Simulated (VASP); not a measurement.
# Ga24BN24Cl3: single point with PBE+D3(BJ)

System: Ga24BN24Cl3, a slab with vacuum.

```
CELL_PARAMETERS angstrom
9.56700 0.00000 0.00000
0.00000 10.37000 0.00000
0.00000 0.00000 19.18234
ATOMIC_POSITIONS crystal
Ga 0.16667 0.00000 0.13033
Ga 0.00000 0.25000 0.17832
Ga 0.00285 0.00328 0.28168
Ga 0.16789 0.26831 0.31039
Ga 0.16667 0.50000 0.13033
Ga 0.00000 0.75000 0.17832
Ga 0.00016 0.50336 0.28167
Ga 0.16932 0.76503 0.31269
Ga 0.50000 0.00000 0.13033
Ga 0.33333 0.25000 0.17832
Ga 0.33012 0.00410 0.27847
Ga 0.49798 0.26655 0.31486
Ga 0.50000 0.50000 0.13033
Ga 0.33333 0.75000 0.17832
Ga 0.33383 0.50680 0.28074
Ga 0.49668 0.74788 0.33061
Ga 0.83333 0.00000 0.13033
Ga 0.66667 0.25000 0.17832
Ga 0.67535 0.00380 0.27593
Ga 0.83238 0.26774 0.31125
Ga 0.83333 0.50000 0.13033
Ga 0.66667 0.75000 0.17832
Ga 0.66623 0.50548 0.28127
Ga 0.83255 0.76532 0.31186
N 0.16667 0.18850 0.13033
N 0.00000 0.43850 0.17832
N 0.00003 0.18902 0.28115
N 0.16783 0.44281 0.32124
N 0.16667 0.68850 0.13033
N 0.00000 0.93850 0.17832
N 0.00068 0.68930 0.28146
N 0.16934 0.94114 0.32262
N 0.50000 0.18850 0.13033
N 0.33333 0.43850 0.17832
N 0.33356 0.18859 0.27789
N 0.49973 0.44214 0.31966
N 0.50000 0.68850 0.13033
N 0.33333 0.93850 0.17832
N 0.33617 0.69414 0.27747
N 0.50172 0.94409 0.33098
N 0.83333 0.18850 0.13033
N 0.66667 0.43850 0.17832
N 0.66500 0.18786 0.28079
N 0.83272 0.44246 0.32165
N 0.83333 0.68850 0.13033
N 0.66667 0.93850 0.17832
N 0.66242 0.69304 0.28209
N 0.83509 0.94112 0.32028
B 0.52945 0.99377 0.39820
Cl 0.43391 0.68804 0.43662
Cl 0.64934 0.93211 0.45906
Cl 0.45376 0.14564 0.43104
```

```
Program                : VASP 6.6.1
Task                   : single point
Functional             : PBE
Dispersion             : D3(BJ)
Potentials or basis    : VASP PAW PBE potentials, release 64 (Ga_d, N, B, Cl)
Cutoff                 : 520 eV
k mesh                 : 1 × 1 × 1
Occupations            : gaussian, width 0.4 eV
Spin                   : no spin polarisation
Dipole correction      : no
Further INCAR settings : LREAL = Auto; ALGO = Normal; EDIFF = 1e-06; NBANDS = 260; NELMDL = -8
```

| Quantity | Value |
| --- | --- |
| Largest force | 2.374 eV/Å |
| Band gap on the k mesh | 0.83 eV |
| Dispersion energy per atom | -0.163 eV |

Forces in eV/Å, atoms in the order of the input:
```
Ga  -0.177  1.727  1.619
Ga   0.043 -0.801 -1.526
Ga  -0.001 -0.010  0.034
Ga  -0.004  0.023  0.035
Ga   0.044  1.612  1.681
Ga   0.081 -0.888 -1.445
Ga  -0.001 -0.001  0.038
Ga  -0.001  0.051  0.030
Ga  -0.122  1.787  1.478
Ga   0.041 -0.692 -1.565
Ga  -0.011 -0.012  0.035
Ga   0.001  0.025  0.017
Ga  -0.027  1.630  1.677
Ga   0.191 -0.962 -1.324
Ga   0.004 -0.014  0.042
Ga  -0.008  0.009  0.042
Ga   0.310  1.725  1.597
Ga  -0.124 -0.667 -1.452
Ga   0.013 -0.009  0.018
Ga   0.001  0.022  0.036
Ga  -0.018  1.543  1.725
Ga  -0.307 -1.100 -1.116
Ga  -0.005 -0.006  0.037
Ga  -0.002  0.046  0.033
N   -0.046 -0.622  0.486
N   -0.032 -0.260 -0.859
N    0.003  0.002 -0.012
N    0.001 -0.019 -0.020
N   -0.106 -0.493  0.501
N    0.031 -0.260 -0.829
N    0.004 -0.012 -0.019
N    0.003 -0.024 -0.011
N    0.084 -0.677  0.489
N   -0.019 -0.238 -0.972
N    0.002  0.001 -0.012
N    0.000 -0.019 -0.022
N    0.103 -0.475  0.447
N    0.308 -0.255 -0.511
N   -0.006 -0.011 -0.032
N    0.003 -0.001 -0.029
N   -0.049 -0.634  0.554
N    0.054 -0.236 -0.896
N   -0.005 -0.001 -0.009
N    0.001 -0.018 -0.021
N   -0.006 -0.412  0.622
N   -0.259 -0.339 -0.597
N    0.006 -0.011 -0.023
N    0.000 -0.027 -0.015
B    0.024  0.010  0.137
Cl   0.009  0.003 -0.023
Cl  -0.051  0.029 -0.052
Cl   0.019 -0.035 -0.017
```

Levels at points of the mesh, in eV from the valence-band top:
| k point | band 224 | band 225 | band 226 | band 227 | band 228 | band 229 | band 230 | band 231 | band 232 | band 233 |
| --- | --- | --- | --- | --- | --- | --- | --- | --- | --- | --- |
| (0.00, 0.00, 0.00) | -0.35 | -0.29 | -0.25 | -0.22 | 0.00 | 0.83 | 1.63 | 1.83 | 1.88 | 2.02 |

Wall time 55 min on 1 thread of Intel Xeon 8259CL, on a shared host, peak memory 1.6 GiB.

Caveat: the k points lie up to 0.66 Å⁻¹ apart.
